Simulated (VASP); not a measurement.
# MgO (P4mm) in VASP: a series of runs, part 2 of 2

VASP 6.6.1. The steps go on from the part before.

## Step 3: Single point, r2SCAN (atom 5 (O) moved +0.075 Å towards its neighbour atom 1 (Mg) at 2.102 Å)

POSCAR

```
MgO
1.0
    4.2042173703      0.0000000000      0.0000000000
    0.0000000000     -4.2042173703      0.0000000000
    0.0000000000      0.0000000000     -4.2042173703
Mg O
4 4
Direct
    0.0000000000      0.0000000000      0.0000000000
    0.5000000000      0.5000000000      0.0000000000
    0.5000000000      0.0000000000      0.5000000000
    0.0000000000      0.5000000000      0.5000000000
    0.4821607702      0.0000000000      0.0000000000
    0.0000000000      0.5000000000      0.0000000000
    0.0000000000      0.0000000000      0.5000000000
    0.5000000000      0.5000000000      0.5000000000
```

INCAR.step1

```
PREC = Accurate
ENCUT = 520
ISMEAR = 0
SIGMA = 0.05
LREAL = F
LASPH = T
NELM = 60
NBANDS = 26
GGA = PE
ALGO = Normal
EDIFF = 1E-4
LWAVE = T
LCHARG = F
```

INCAR.step2

```
PREC = Accurate
ENCUT = 520
EDIFF = 1E-7
ISMEAR = 0
SIGMA = 0.05
LREAL = F
LASPH = T
NELM = 60
ALGO = Normal
ISIF = 2
LWAVE = F
LCHARG = T
METAGGA = R2SCAN
LMIXTAU = T
LELF = T
LVHAR = T
NBANDS = 26
ISTART = 1
```

KPOINTS

```
Automatic mesh
0
Gamma
  6 6 6
```

Potentials or basis: VASP PAW PBE potentials, release 64 (Mg, O).

Launch:

```bash
$ cat potpaw_PBE.64/Mg/POTCAR potpaw_PBE.64/O/POTCAR > POTCAR
$ cp INCAR.step1 INCAR
$ mpirun -np 1 vasp_std > vasp.out
$ cp INCAR.step2 INCAR
$ mpirun -np 1 vasp_std > vasp.out
```

OUTCAR:

```text
PREC = Accurate
   ENCUT = 520
   EDIFF = 1E-7
   ISMEAR = 0
   LREAL = F
   LASPH = T
   NELM = 60
   ISIF = 2
   METAGGA = R2SCAN
   ISTART = 1

 ion  position               nearest neighbor table
   1  0.000  0.000  0.000-   5 2.03   6 2.10   7 2.10   7 2.10   6 2.10   5 2.18   3 2.97   4 2.97
                             2 2.97   2 2.97   4 2.97   3 2.97   4 2.97   2 2.97   3 2.97   4 2.97
   2  0.500  0.500  0.000-   6 2.10   8 2.10   8 2.10   6 2.10   5 2.10   5 2.10   3 2.97   4 2.97
                             1 2.97   1 2.97   3 2.97   3 2.97   3 2.97   1 2.97   4 2.97   4 2.97
   3  0.500  0.000  0.500-   7 2.10   8 2.10   8 2.10   7 2.10   5 2.10   5 2.10   1 2.97   2 2.97
                             1 2.97   2 2.97   4 2.97   2 2.97   2 2.97   1 2.97   4 2.97   4 2.97
[... 917 lines left out ...]

 VOLUME and BASIS-vectors are now :
 -----------------------------------------------------------------------------
  energy-cutoff  :      520.00
  volume of cell :       74.31
      direct lattice vectors                 reciprocal lattice vectors
     4.204217370  0.000000000  0.000000000     0.237856398  0.000000000  0.000000000
     0.000000000 -4.204217370  0.000000000     0.000000000 -0.237856398  0.000000000
     0.000000000  0.000000000 -4.204217370     0.000000000  0.000000000 -0.237856398

 POSITION                                       TOTAL-FORCE (eV/Angst)
 -----------------------------------------------------------------------------------
      0.00000      0.00000      0.00000        -0.217930     -0.000000      0.000000
      2.10211     -2.10211      0.00000        -0.125210     -0.000000      0.000000
      2.10211      0.00000     -2.10211        -0.125210     -0.000000      0.000000
      0.00000     -2.10211     -2.10211         0.024397     -0.000000      0.000000
      2.02711      0.00000      0.00000         0.881963      0.000000     -0.000000
      0.00000     -2.10211      0.00000        -0.239131     -0.000000      0.000000
      0.00000      0.00000     -2.10211        -0.239131     -0.000000      0.000000
      2.10211     -2.10211     -2.10211         0.040252     -0.000000      0.000000
 -----------------------------------------------------------------------------------
    total drift:                               -0.000872     -0.000000      0.000001

  FREE ENERGIE OF THE ION-ELECTRON SYSTEM (eV)
  ---------------------------------------------------
  free  energy   TOTEN  =       -64.6128695552 eV

  energy  without entropy=      -64.6128695552  energy(sigma->0) =      -64.61286956
```

OSZICAR.step1:

```text
N       E                     dE             d eps       ncg     rms          rms(c)
DAV:   1     0.140698179664E+03    0.14070E+03   -0.16115E+04  2152   0.113E+03
DAV:   2    -0.448491677779E+02   -0.18555E+03   -0.17793E+03  2696   0.247E+02
DAV:   3    -0.537940522673E+02   -0.89449E+01   -0.89081E+01  2666   0.538E+01
DAV:   4    -0.538414929331E+02   -0.47441E-01   -0.47417E-01  2316   0.450E+00
DAV:   5    -0.538416975158E+02   -0.20458E-03   -0.20457E-03  2356   0.300E-01    0.145E+01
DAV:   6    -0.476367405985E+02    0.62050E+01   -0.19897E+01  2168   0.276E+01    0.439E+00
DAV:   7    -0.476003448268E+02    0.36396E-01   -0.29848E-01  2122   0.383E+00    0.273E+00
DAV:   8    -0.475806024918E+02    0.19742E-01   -0.11395E-01  2262   0.327E+00    0.526E-01
DAV:   9    -0.475777397435E+02    0.28627E-02   -0.45340E-03  2568   0.498E-01    0.176E-01
DAV:  10    -0.475780775840E+02   -0.33784E-03   -0.19544E-03  2322   0.269E-01    0.612E-02
DAV:  11    -0.475780464706E+02    0.31113E-04   -0.86683E-05  1146   0.691E-02
   1 F= -.47578046E+02 E0= -.47578046E+02  d E =-.236075E-17
```

Run time: 2 min. Hardware: 1 thread of AMD EPYC 9R45 (Zen 5), shared host; peak memory 0.19 GiB.

Results:

```
Free energy            : -64.6129 eV
Pressure               : -1.0 GPa
Largest force          : 0.882 eV/Å
Band gap on the k mesh : 5.65 eV
```

Forces in eV/Å, atoms in the order of the input:
```
Mg  -0.218  0.000  0.000
Mg  -0.125  0.000  0.000
Mg  -0.125  0.000  0.000
Mg   0.024  0.000  0.000
O    0.882  0.000  0.000
O   -0.239  0.000  0.000
O   -0.239  0.000  0.000
O    0.040  0.000  0.000
```

Caveat: the cell differs from its parent crystal (atom 5 (O) moved +0.075 Å towards its neighbour atom 1 (Mg) at 2.102 Å); the PAW data sets were made with another functional, which shifts forces and pressure a little.

## Step 4: Single point, r2SCAN (atom 5 (O) moved +0.025 Å towards its neighbour atom 1 (Mg) at 2.102 Å)

Changes to POSCAR since step 3:

```diff
@@ -12,3 +12,3 @@
     0.0000000000      0.5000000000      0.5000000000
-    0.4821607702      0.0000000000      0.0000000000
+    0.4940535901      0.0000000000      0.0000000000
     0.0000000000      0.5000000000      0.0000000000
```

INCAR.step1

```
SYSTEM = MgO
ALGO = Normal
EDIFF = 1E-4
ENCUT = 520
GGA = PE
ISMEAR = 0
LASPH = .TRUE.
LCHARG = .FALSE.
LREAL = .FALSE.
LWAVE = .TRUE.
NBANDS = 26
NELM = 80
PREC = Accurate
SIGMA = 0.05
```

INCAR.step2

```
SYSTEM = MgO
ALGO = Normal
EDIFF = 1E-6
ENCUT = 520
ISIF = 2
ISMEAR = 0
ISTART = 1
LASPH = .TRUE.
LCHARG = .TRUE.
LELF = .TRUE.
LMIXTAU = .TRUE.
LREAL = .FALSE.
LVHAR = .TRUE.
LWAVE = .FALSE.
METAGGA = R2SCAN
NBANDS = 26
NELM = 80
PREC = Accurate
SIGMA = 0.05
```

KPOINTS

```
k-points
0
G
  6 6 6
  0 0 0
```

Potentials or basis: VASP PAW PBE potentials, release 64 (Mg, O).

Launch:

```bash
$ cat potpaw_PBE.64/Mg/POTCAR potpaw_PBE.64/O/POTCAR > POTCAR
$ cp INCAR.step1 INCAR
$ mpirun -np 1 vasp_std > vasp.out
$ cp INCAR.step2 INCAR
$ mpirun -np 1 vasp_std > vasp.out
```

OUTCAR:

```text
SYSTEM = MgO
   EDIFF = 1E-6
   ENCUT = 520
   ISIF = 2
   ISMEAR = 0
   ISTART = 1
   LASPH = .TRUE.
   LREAL = .FALSE.
   METAGGA = R2SCAN
   NELM = 80
   PREC = Accurate

 ion  position               nearest neighbor table
   1  0.000  0.000  0.000-   5 2.08   6 2.10   7 2.10   7 2.10   6 2.10   5 2.13   3 2.97   4 2.97
                             2 2.97   2 2.97   4 2.97   3 2.97   4 2.97   2 2.97   3 2.97   4 2.97
   2  0.500  0.500  0.000-   6 2.10   8 2.10   8 2.10   6 2.10   5 2.10   5 2.10   3 2.97   4 2.97
                             1 2.97   1 2.97   3 2.97   3 2.97   3 2.97   1 2.97   4 2.97   4 2.97
   3  0.500  0.000  0.500-   7 2.10   8 2.10   8 2.10   7 2.10   5 2.10   5 2.10   1 2.97   2 2.97
                             1 2.97   2 2.97   4 2.97   2 2.97   2 2.97   1 2.97   4 2.97   4 2.97
   4  0.000  0.500  0.500-   6 2.10   7 2.10   8 2.10   6 2.10   7 2.10   8 2.10   1 2.97   2 2.97
                             1 2.97   1 2.97   3 2.97   2 2.97   1 2.97   2 2.97   3 2.97   3 2.97
   5  0.494  0.000  0.000-   1 2.08   2 2.10   3 2.10   3 2.10   2 2.10   1 2.13
   6  0.000  0.500  0.000-   1 2.10   2 2.10   4 2.10   4 2.10   1 2.10   2 2.10
   7  0.000  0.000  0.500-   1 2.10   3 2.10   4 2.10   1 2.10   4 2.10   3 2.10
   8  0.500  0.500  0.500-   2 2.10   3 2.10   4 2.10   2 2.10   3 2.10   4 2.10

  LATTYP: Found a simple cubic cell.
 ALAT       =     4.2042173703

  Lattice vectors:

 A1 = (   4.2042173703,   0.0000000000,   0.0000000000)
 A2 = (   0.0000000000,  -4.2042173703,   0.0000000000)
 A3 = (   0.0000000000,   0.0000000000,  -4.2042173703)

Analysis of symmetry for initial positions (statically):
=====================================================================
 Subroutine PRICEL returns:
 Original cell was already a primitive cell.

 Routine SETGRP: Setting up the symmetry group for a
 simple cubic supercell.

 Subroutine GETGRP returns: Found  8 space group operations
 (whereof  8 operations were pure point group operations)
 out of a pool of 48 trial point group operations.

The static configuration has the point symmetry C_4v.

Analysis of symmetry for dynamics (positions and initial velocities):
=====================================================================
 Subroutine PRICEL returns:
 Original cell was already a primitive cell.

 Routine SETGRP: Setting up the symmetry group for a
 simple cubic supercell.

 Subroutine GETGRP returns: Found  8 space group operations
 (whereof  8 operations were pure point group operations)
 out of a pool of 48 trial point group operations.

The dynamic configuration has the point symmetry C_4v.

 Subroutine INISYM returns: Found  8 space group operations
 (whereof  8 operations are pure point group operations),
 and found     1 'primitive' translations

----------------------------------------------------------------------------------------

                                     Primitive cell

  volume of cell :      74.3114

  direct lattice vectors                    reciprocal lattice vectors
     4.204217370  0.000000000  0.000000000     0.237856398  0.000000000  0.000000000
     0.000000000 -4.204217370  0.000000000     0.000000000 -0.237856398  0.000000000
     0.000000000  0.000000000 -4.204217370     0.000000000  0.000000000 -0.237856398

  length of vectors
     4.204217370  4.204217370  4.204217370     0.237856398  0.237856398  0.237856398

[... 52 lines left out ...]
  0.333333  0.000000  0.000000      2.000000
  0.000000  0.333333  0.000000      4.000000
  0.500000  0.000000  0.000000      1.000000
[... 16 lines left out ...]
  0.166667  0.166667  0.166667      8.000000
  0.333333  0.166667  0.166667      8.000000
 [... further k-points ...]
   k-points           NKPTS =     40   k-points in BZ     NKDIM =     40   number of bands    NBANDS=     26
   number of dos      NEDOS =    301   number of ions     NIONS =      8
   total plane-waves  NPLWV =  32768
   dimension x,y,z NGX =    32 NGY =   32 NGZ =   32
   dimension x,y,z NGXF=    64 NGYF=   64 NGZF=   64
   ions per type =               4   4
   NGX,Y,Z   is equivalent  to a cutoff of  12.65, 12.65, 12.65 a.u.
   NGXF,Y,Z  is equivalent  to a cutoff of  25.31, 25.31, 25.31 a.u.
 SYSTEM =  MgO
   PREC   = accura    normal or accurate (medium, high low for compatibility)
   ISTART =      1    job   : 0-new  1-cont  2-samecut
   ICHARG =      0    charge: 1-file 2-atom 10-const
   ISPIN  =      1    spin polarized calculation?
   LNONCOLLINEAR =      F non collinear calculations
   LSORBIT =      F    spin-orbit coupling
   LASPH  =      T    aspherical Exc in radial PAW
   ENCUT  =  520.0 eV  38.22 Ry    6.18 a.u.   7.82  7.82  7.82*2*pi/ulx,y,z
   NELM   =     80;   NELMIN=  2; NELMDL=  0     # of ELM steps
   EDIFF  = 0.1E-05   stopping-criterion for ELM
   LREAL  =      F    real-space projection
   EDIFFG = 0.1E-04   stopping-criterion for IOM
   NSW    =      0    number of steps for IOM
   IBRION =     -1    ionic relax: 0-MD 1-quasi-New 2-CG
   NFREE  =      0    steps in history (QN), initial steepest desc. (CG)
   ISIF   =      2    stress and relaxation
   ISYM   =      2    0-nonsym 1-usesym 2-fastsym
   POTIM  = 0.5000    time-step for ionic-motion
   TEBEG  =    0.0;   TEEND  =   0.0 temperature during run
   PSTRESS=    0.0 pullay stress
   NELECT =      32.0000    total number of electrons
   NUPDOWN=      -1.0000    fix difference up-down
   EMIN   =  10.00;   EMAX   =-10.00  energy-range for DOS
   EFERMI =   0.00;   METHOD = LEGACY
   ISMEAR =     0;   SIGMA  =   0.05  broadening in eV -4-tet -1-fermi 0-gaus
   EFERMI_NEDOS =   21; number of points for ismear=-14 and -15
   IALGO  =     38    algorithm
   IMIX   =      4    mixing-type and parameters
     AMIX     =   0.40;   BMIX     =  1.00
     AMIX_MAG =   1.60;   BMIX_MAG =  1.00
  volume/ion in A,a.u.               =       9.29        62.68
  Fermi-wavevector in a.u.,A,eV,Ry     =   1.236250  2.336174 20.793977  1.528314
  Thomas-Fermi vector in A             =   2.370866
   LORBIT       =      0    0 simple, 1 ext, 2 COOP (PROOUT), +10 PAW based schemes
   METAGGA = R2SCAN    functional components
   LHFCALC =     F    Hartree Fock is set to
   AEXX    =    0.0000 exact exchange contribution
   IVDW    =     0    specifies the selected vdW correction
   LEPSILON=     F    determine dielectric tensor
   LRPA    =     F    only Hartree local field effects (RPA)
 non-spin polarized calculation
 Gauss-broadening in eV      SIGMA  =   0.05
  energy-cutoff  :      520.00
  volume of cell :       74.31
 maximum number of plane-waves:      2016
 NGX is ok and might be reduce to    32

 number of electron      31.9999993 magnetization

 Free energy of the ion-electron system (eV)
  ---------------------------------------------------
  ext. energy  EPLUGINS =         0.00000000
  ---------------------------------------------------
  free energy    TOTEN  =       -64.64214023 eV

  energy without entropy =      -64.64214023  energy(sigma->0) =      -64.64214023

 E-fermi :   3.1070     XC(G=0): -11.6229

 val. band max:        2.8184002567   @ k =   0.0000   0.0000   0.0000
 cond. band min:       8.4772372608   @ k =   0.0000   0.0000   0.0000
 fundamental gap:      5.6588370041
 Fermi energy:         3.1069622218

 k-point     1 :       0.0000    0.0000    0.0000
  band No.  band energies     occupation
      1     -15.4112      2.00000
      2     -13.8978      2.00000
      3     -13.8973      2.00000
      4     -13.8970      2.00000
      5      -1.3061      2.00000
      6      -1.3061      2.00000
[... 685 lines left out ...]
     25      16.7830      0.00000
     26      16.7835      0.00000

 [... further k-points ...]
[... 5 lines left out ...]
  --------------------------------------------------------------------------------------
  -------------------------------------------------------------------------------------
  Total       -0.5083304     -0.5336015     -0.5336015      0.0000000     -0.0000000     -0.0000000
  in kB      -10.9597632    -11.5046164    -11.5046164      0.0000000     -0.0000000     -0.0000000
  external PRESSURE =     -11.3229987 kB  Pullay stress =       0.0000000 kB

 VOLUME and BASIS-vectors are now :
 -----------------------------------------------------------------------------
  energy-cutoff  :      520.00
  volume of cell :       74.31
      direct lattice vectors                 reciprocal lattice vectors
     4.204217370  0.000000000  0.000000000     0.237856398  0.000000000  0.000000000
     0.000000000 -4.204217370  0.000000000     0.000000000 -0.237856398  0.000000000
     0.000000000  0.000000000 -4.204217370     0.000000000  0.000000000 -0.237856398

 POSITION                                       TOTAL-FORCE (eV/Angst)
 -----------------------------------------------------------------------------------
      0.00000      0.00000      0.00000        -0.063763     -0.000000      0.000000
      2.10211     -2.10211      0.00000        -0.042780     -0.000000      0.000000
      2.10211      0.00000     -2.10211        -0.042780     -0.000000      0.000000
      0.00000     -2.10211     -2.10211         0.007033     -0.000000      0.000000
      2.07711      0.00000      0.00000         0.290978     -0.000000     -0.000000
      0.00000     -2.10211      0.00000        -0.080519     -0.000000      0.000000
      0.00000      0.00000     -2.10211        -0.080519     -0.000000      0.000000
      2.10211     -2.10211     -2.10211         0.012349      0.000000      0.000000
 -----------------------------------------------------------------------------------
    total drift:                                0.008570     -0.000000      0.000001

  FREE ENERGIE OF THE ION-ELECTRON SYSTEM (eV)
  ---------------------------------------------------
  free  energy   TOTEN  =       -64.6421402292 eV

  energy  without entropy=      -64.6421402292  energy(sigma->0) =      -64.64214023
```

It took 1.8 min on 1 thread of AMD EPYC 9R45 (Zen 5), shared host; peak memory 0.19 GiB.

Results:

- Free energy: -64.6421 eV
- Pressure: -1.1 GPa
- Largest force: 0.291 eV/Å
- Band gap on the k mesh: 5.66 eV

Forces in eV/Å, atoms in the order of the input:
```
Mg  -0.064  0.000  0.000
Mg  -0.043  0.000  0.000
Mg  -0.043  0.000  0.000
Mg   0.007  0.000  0.000
O    0.291  0.000  0.000
O   -0.081  0.000  0.000
O   -0.081  0.000  0.000
O    0.012  0.000  0.000
```

Caveat: the cell differs from its parent crystal (atom 5 (O) moved +0.025 Å towards its neighbour atom 1 (Mg) at 2.102 Å); the PAW data sets were made with another functional, which shifts forces and pressure a little.

## Step 5: Overview

```tsv
cell	gap on the mesh (eV)	pressure (GPa)	largest force (eV/Å)
as given, atomic positions A	5.63	-0.7	1.52
as given, atomic positions B	5.65	-1.0	0.88
as given, atomic positions C	5.66	-1.1	0.29
```

Alike in all rows: task single point; level r2SCAN; potentials or basis VASP PAW PBE potentials, release 64 (Mg, O); no spin polarisation; k mesh 6 × 6 × 6; cutoff (eV) 520; smearing gaussian 0.05 eV.

Caveats: the PAW data sets were made with another functional, which shifts forces and pressure a little.

Total energies depend on the potentials used, so only differences within one code and one set of settings carry meaning.
